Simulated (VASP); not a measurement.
# MgSe (R-3m) in VASP: notebook

The runs below take MgSe through single point, with PBEsol+D3(BJ).

All numbers are computed with VASP 6.6.1; they aren't measurements. Logs are shortened: lines on timing, memory, paths and dates and some standing lists are left out, and cuts for length are marked.

### 1 The cell of the first run

Symmetry: R-3m, No. 166, trigonal system. Conventional cell: a = 3.835 Å, b = 3.835 Å, c = 9.536 Å, α = 90.00°, β = 90.00°, γ = 120.00°. Within 3.6 Å of Mg (site symmetry -3m) lie 6 Se at 2.73 Å. Se (site symmetry -3m) has 6 Mg at 2.73 Å within 3.6 Å.

### 2 Single point, PBEsol+D3(BJ)

INCAR

```
PREC = Accurate
ENCUT = 600
EDIFF = 1E-6
ISMEAR = -1
SIGMA = 0.02
LREAL = F
LASPH = T
NELM = 120
ALGO = Normal
ISIF = 2
LWAVE = F
LCHARG = F
GGA = PS
IVDW = 12
NBANDS = 11
GGA_COMPAT = F
```

KPOINTS

```
Automatic mesh
0
Gamma
  6 6 6
```

POSCAR

```
MgSe
1.0
    0.0272550000      2.7391275000      2.7391275000
    2.7391275000      0.0272550000      2.7391275000
    2.7391275000      2.7391275000      0.0272550000
Mg Se
1 1
Direct
    0.0000000000      0.0000000000      0.0000000000
    0.5000000000      0.5000000000      0.5000000000
```

Potentials or basis: VASP PAW PBE potentials, release 64 (Mg, Se).

Command:

```
> cat potpaw_PBE.64/Mg/POTCAR potpaw_PBE.64/Se/POTCAR > POTCAR
> mpirun -np 1 vasp_std > vasp.out
```

OUTCAR:

```text
PREC = Accurate
   ENCUT = 600
   EDIFF = 1E-6
   ISMEAR = -1
   LREAL = F
   LASPH = T
   NELM = 120
   ISIF = 2
   GGA = PS
   IVDW = 12
 IVDW          = 12

 ion  position               nearest neighbor table
   1  0.000  0.000  0.000-   2 2.73   2 2.73   2 2.73   2 2.73   2 2.73   2 2.73
   2  0.500  0.500  0.500-   1 2.73   1 2.73   1 2.73   1 2.73   1 2.73   1 2.73

  LATTYP: Found a trigonal (rhomboedric) cell.
 ALAT       =     3.8738071400
 COS(alpha) =     0.5099250056

  Lattice vectors:

 A1 = (   0.0272550000,   2.7391275000,   2.7391275000)
 A2 = (   2.7391275000,   0.0272550000,   2.7391275000)
 A3 = (   2.7391275000,   2.7391275000,   0.0272550000)

Analysis of symmetry for initial positions (statically):
=====================================================================
 Subroutine PRICEL returns:
 Original cell was already a primitive cell.

 Routine SETGRP: Setting up the symmetry group for a
 trigonal (rhombohedral) supercell.

 Subroutine GETGRP returns: Found 12 space group operations
 (whereof 12 operations were pure point group operations)
 out of a pool of 12 trial point group operations.

The static configuration has the point symmetry D_3d.

Analysis of symmetry for dynamics (positions and initial velocities):
=====================================================================
 Subroutine PRICEL returns:
 Original cell was already a primitive cell.

 Routine SETGRP: Setting up the symmetry group for a
 trigonal (rhombohedral) supercell.

 Subroutine GETGRP returns: Found 12 space group operations
 (whereof 12 operations were pure point group operations)
 out of a pool of 12 trial point group operations.

The dynamic configuration has the point symmetry D_3d.

 Subroutine INISYM returns: Found 12 space group operations
 (whereof 12 operations are pure point group operations),
 and found     1 'primitive' translations

----------------------------------------------------------------------------------------

                                     Primitive cell

  volume of cell :      40.4889

  direct lattice vectors                    reciprocal lattice vectors
     0.027255000  2.739127500  2.739127500    -0.185287195  0.183461705  0.183461705
     2.739127500  0.027255000  2.739127500     0.183461705 -0.185287195  0.183461705
     2.739127500  2.739127500  0.027255000     0.183461705  0.183461705 -0.185287195

  length of vectors
     3.873807140  3.873807140  3.873807140     0.318822425  0.318822425  0.318822425

  position of ions in fractional coordinates (direct lattice)
     0.000000000  0.000000000  0.000000000
     0.500000000  0.500000000  0.500000000

  ion indices of the primitive-cell ions
   primitive index   ion index
                 1           1
                 2           2

----------------------------------------------------------------------------------------

 KPOINTS: Automatic mesh

Automatic generation of k-mesh.
 Grid dimensions read from file:
 generate k-points for:    6    6    6

 Generating k-lattice:

  Cartesian coordinates                     Fractional coordinates (reciprocal lattice)
    -0.030881199  0.030576951  0.030576951     0.166666667  0.000000000  0.000000000
     0.030576951 -0.030881199  0.030576951     0.000000000  0.166666667  0.000000000
     0.030576951  0.030576951 -0.030881199     0.000000000  0.000000000  0.166666667

  Length of vectors
     0.053137071  0.053137071  0.053137071

  Shift w.r.t. Gamma in fractional coordinates (k-lattice)
     0.000000000  0.000000000  0.000000000

 Subroutine IBZKPT returns following result:
 ===========================================

 Found     32 irreducible k-points:

 Following reciprocal coordinates:
            Coordinates               Weight
  0.000000  0.000000  0.000000      1.000000
  0.166667  0.000000  0.000000      6.000000
  0.333333  0.000000  0.000000      6.000000
  0.500000  0.000000  0.000000      3.000000
  0.166667  0.166667 -0.000000      6.000000
  0.333333  0.166667  0.000000     12.000000
[... 16 lines left out ...]
  0.500000  0.500000  0.166667      6.000000
 -0.333333  0.500000  0.166667     12.000000
 [... further k-points ...]
   k-points           NKPTS =     32   k-points in BZ     NKDIM =     32   number of bands    NBANDS=     11
   number of dos      NEDOS =    301   number of ions     NIONS =      2
   total plane-waves  NPLWV =  32768
   dimension x,y,z NGX =    32 NGY =   32 NGZ =   32
   dimension x,y,z NGXF=    64 NGYF=   64 NGZF=   64
   ions per type =               1   1
   NGX,Y,Z   is equivalent  to a cutoff of  13.73, 13.73, 13.73 a.u.
   NGXF,Y,Z  is equivalent  to a cutoff of  27.47, 27.47, 27.47 a.u.
 SYSTEM =  unknown system
   PREC   = accura    normal or accurate (medium, high low for compatibility)
   ISTART =      0    job   : 0-new  1-cont  2-samecut
   ICHARG =      2    charge: 1-file 2-atom 10-const
   ISPIN  =      1    spin polarized calculation?
   LNONCOLLINEAR =      F non collinear calculations
   LSORBIT =      F    spin-orbit coupling
   LASPH  =      T    aspherical Exc in radial PAW
   ENCUT  =  600.0 eV  44.10 Ry    6.64 a.u.   7.74  7.74  7.74*2*pi/ulx,y,z
   NELM   =    120;   NELMIN=  2; NELMDL= -5     # of ELM steps
   EDIFF  = 0.1E-05   stopping-criterion for ELM
   LREAL  =      F    real-space projection
   EDIFFG = 0.1E-04   stopping-criterion for IOM
   NSW    =      0    number of steps for IOM
   IBRION =     -1    ionic relax: 0-MD 1-quasi-New 2-CG
   NFREE  =      0    steps in history (QN), initial steepest desc. (CG)
   ISIF   =      2    stress and relaxation
   ISYM   =      2    0-nonsym 1-usesym 2-fastsym
   POTIM  = 0.5000    time-step for ionic-motion
   TEBEG  =    0.0;   TEEND  =   0.0 temperature during run
   PSTRESS=    0.0 pullay stress
   NELECT =       8.0000    total number of electrons
   NUPDOWN=      -1.0000    fix difference up-down
   EMIN   =  10.00;   EMAX   =-10.00  energy-range for DOS
   EFERMI =   0.00;   METHOD = LEGACY
   ISMEAR =    -1;   SIGMA  =   0.02  broadening in eV -4-tet -1-fermi 0-gaus
   EFERMI_NEDOS =   21; number of points for ismear=-14 and -15
   IALGO  =     38    algorithm
   IMIX   =      4    mixing-type and parameters
     AMIX     =   0.40;   BMIX     =  1.00
     AMIX_MAG =   1.60;   BMIX_MAG =  1.00
  volume/ion in A,a.u.               =      20.24       136.62
  Fermi-wavevector in a.u.,A,eV,Ry     =   0.953512  1.801876 12.370213  0.909185
  Thomas-Fermi vector in A             =   2.082174
   LORBIT       =      0    0 simple, 1 ext, 2 COOP (PROOUT), +10 PAW based schemes
   GGA     = PS    functional components
   LHFCALC =     F    Hartree Fock is set to
   AEXX    =    0.0000 exact exchange contribution
   IVDW    =    12    specifies the selected vdW correction
   LEPSILON=     F    determine dielectric tensor
   LRPA    =     F    only Hartree local field effects (RPA)
 non-spin polarized calculation
  energy-cutoff  :      600.00
  volume of cell :       40.49
 maximum number of plane-waves:      1363
   NGX = 15   NGY = 15   NGZ = 15

 number of electron       8.0000000 magnetization

 Free energy of the ion-electron system (eV)
  ---------------------------------------------------
  ext. energy  EPLUGINS =         0.00000000
  ---------------------------------------------------
  free energy    TOTEN  =        -8.09922344 eV

  energy without entropy =       -8.09922344  energy(sigma->0) =       -8.09922344

 E-fermi :   3.6235     XC(G=0):  -9.6194

 val. band max:        3.1978012779   @ k =   0.0000   0.0000   0.0000
 cond. band min:       4.9041982289   @ k =   0.5000   0.5000  -0.0000
 fundamental gap:      1.7063969509
 Fermi energy:         3.6234511216

 k-point     1 :       0.0000    0.0000    0.0000
  band No.  band energies     occupation
      1      -9.8230      2.00000
      2       3.0509      2.00000
      3       3.1978      2.00000
      4       3.1978      2.00000
      5       5.6427      0.00000
      6      10.3202      0.00000
      7      10.5608      0.00000
      8      10.5608      0.00000
      9      13.0886      0.00000
     10      13.0886      0.00000
     11      13.9227      0.00000

 k-point     2 :       0.1667    0.0000    0.0000
  band No.  band energies     occupation
      1      -9.5878      2.00000
      2       1.3187      2.00000
      3       2.9014      2.00000
      4       3.0169      2.00000
      5       6.9368      0.00000
      6      10.2243      0.00000
      7      10.5775      0.00000
      8      10.7142      0.00000
      9      11.8984      0.00000
     10      12.0546      0.00000
     11      13.5591      0.00000

 k-point     3 :       0.3333    0.0000    0.0000
  band No.  band energies     occupation
      1      -9.0287      2.00000
      2      -0.8902      2.00000
      3       2.6187      2.00000
      4       2.7085      2.00000
      5       7.0143      0.00000
      6       9.5532      0.00000
      7       9.6581      0.00000
      8      11.7054      0.00000
      9      12.9415      0.00000
     10      13.7600      0.00000
     11      14.0074      0.00000

 k-point     4 :       0.5000    0.0000    0.0000
  band No.  band energies     occupation
      1      -8.6809      2.00000
      2      -1.8329      2.00000
      3       2.4963      2.00000
      4       2.5741      2.00000
      5       6.8167      0.00000
      6       9.0942      0.00000
      7       9.2098      0.00000
      8      11.7118      0.00000
      9      14.4789      0.00000
     10      16.8160      0.00000
     11      17.1469      0.00000
[... 239 lines left out ...]
 k-point    22 :      -0.1667    0.3333    0.1667
  band No.  band energies     occupation
      1      -8.6522      2.00000
      2      -0.7351      2.00000
      3       0.8379      2.00000
      4       1.7965      2.00000
      5       7.4826      0.00000
      6       9.2187      0.00000
      7       9.5053      0.00000
      8      12.2770      0.00000
      9      13.9214      0.00000
     10      16.5325      0.00000
     11      17.3301      0.00000

 k-point    23 :       0.5000    0.5000    0.1667
  band No.  band energies     occupation
      1      -8.4707      2.00000
      2      -0.9187      2.00000
      3       0.6248      2.00000
      4       1.6534      2.00000
      5       5.9356      0.00000
      6       8.1943      0.00000
      7      12.6335      0.00000
      8      12.7525      0.00000
      9      14.8123      0.00000
     10      17.5599      0.00000
     11      17.9520      0.00000

 k-point    24 :      -0.3333    0.5000    0.1667
  band No.  band energies     occupation
      1      -8.3406      2.00000
      2      -0.7325      2.00000
      3       0.4264      2.00000
      4       0.7320      2.00000
      5       6.6976      0.00000
      6       8.8495      0.00000
      7      11.2783      0.00000
      8      12.5525      0.00000
      9      15.6608      0.00000
     10      16.9534      0.00000
     11      17.7027      0.00000

 [... further k-points ...]

------------------------ aborting loop because EDIFF is reached ----------------------------------------

 Edisp (eV)   -0.65758

 E8    (eV) :    -0.4247

  FORCE on cell =-STRESS in cart. coord.  units (eV):
  Direction    XX          YY          ZZ          XY          YZ          ZX
  --------------------------------------------------------------------------------------
  -------------------------------------------------------------------------------------
  Total      -0.68565    -0.68565    -0.68565    -0.11100    -0.11100    -0.11100
  in kB     -27.13161   -27.13161   -27.13161    -4.39243    -4.39243    -4.39243
  external pressure =      -27.13 kB  Pullay stress =        0.00 kB

 VOLUME and BASIS-vectors are now :
 -----------------------------------------------------------------------------
  energy-cutoff  :      600.00
  volume of cell :       40.49
      direct lattice vectors                 reciprocal lattice vectors
     0.027255000  2.739127500  2.739127500    -0.185287195  0.183461705  0.183461705
     2.739127500  0.027255000  2.739127500     0.183461705 -0.185287195  0.183461705
     2.739127500  2.739127500  0.027255000     0.183461705  0.183461705 -0.185287195

 POSITION                                       TOTAL-FORCE (eV/Angst)
 -----------------------------------------------------------------------------------
      0.00000      0.00000      0.00000        -0.000000      0.000000     -0.000000
      2.75275      2.75275      2.75276         0.000000     -0.000000      0.000000
 -----------------------------------------------------------------------------------
    total drift:                               -0.000000     -0.000000      0.000000

  FREE ENERGIE OF THE ION-ELECTRON SYSTEM (eV)
  ---------------------------------------------------
  free  energy   TOTEN  =        -8.7568020113 eV

  energy  without entropy=       -8.7568020113  energy(sigma->0) =       -8.75680201
```

It took 22 s on 1 thread of AMD EPYC 7R13, shared host; peak memory 0.16 GiB.

What came out:

| Quantity | Value |
| --- | --- |
| Free energy | -8.7568 eV |
| Pressure | -2.7 GPa |
| Band gap on the k mesh | 1.71 eV, indirect (least direct gap 2.44 eV) |
| Dispersion energy per atom | -0.329 eV |

Caveat: the PAW data sets were made with another functional, which shifts forces and pressure a little. A k mesh can miss the band edges.

### 3 Single point, PBEsol+D3(BJ)

INCAR

```
PREC = Accurate ; ENCUT = 600
EDIFF = 1E-6 ; ISMEAR = -1
SIGMA = 0.02 ; LREAL = False
LASPH = True ; NELM = 120
ALGO = Normal ; ISIF = 2
LWAVE = False ; LCHARG = False
GGA = PS ; IVDW = 12
NBANDS = 11 ; GGA_COMPAT = False
```

KPOINTS is that of step 2.

POSCAR

```
MgSe
1.0
    0.0545100000      2.7527550000      2.7527550000
    2.7527550000      0.0545100000      2.7527550000
    2.7527550000      2.7527550000      0.0545100000
Mg Se
1 1
Direct
    0.0000000000      0.0000000000      0.0000000000
    0.5000000000      0.5000000000      0.5000000000
```

Potentials or basis: VASP PAW PBE potentials, release 64 (Mg, Se).

Command:

```
> cat potpaw_PBE.64/Mg/POTCAR potpaw_PBE.64/Se/POTCAR > POTCAR
> mpirun -np 1 vasp_std > vasp.out
```

It took 22 s on 1 thread of AMD EPYC 7R13, shared host; peak memory 0.16 GiB.

The run converged. Its results:

- Free energy: -8.7520 eV
- Pressure: -2.7 GPa
- Band gap on the k mesh: 1.65 eV, indirect (least direct gap 2.38 eV)
- Dispersion energy per atom: -0.329 eV

Stress tensor (GPa, compression positive):
```
-2.70 -0.89 -0.89
-0.89 -2.70 -0.89
-0.89 -0.89 -2.70
```

Levels at points of the mesh, in eV from the valence-band top:
| k point | band 2 | band 3 | band 4 | band 5 | band 6 | band 7 |
| --- | --- | --- | --- | --- | --- | --- |
| (0.00, 0.00, 0.00) | -0.30 | 0.00 | 0.00 | 2.38 | 6.93 | 7.40 |
| (0.50, 0.00, 0.00) | -5.07 | -0.81 | -0.66 | 3.53 | 5.76 | 5.99 |
| (0.50, 0.50, 0.00) | -4.42 | -2.03 | -1.78 | 1.65 | 3.75 | 11.38 |
| (0.50, 0.50, 0.50) | -5.19 | -0.55 | -0.55 | 3.80 | 6.17 | 6.17 |

Caveat: the PAW data sets were made with another functional, which shifts forces and pressure a little. Expect the measured gap to be larger: semilocal functionals such as PBEsol lack the derivative discontinuity.
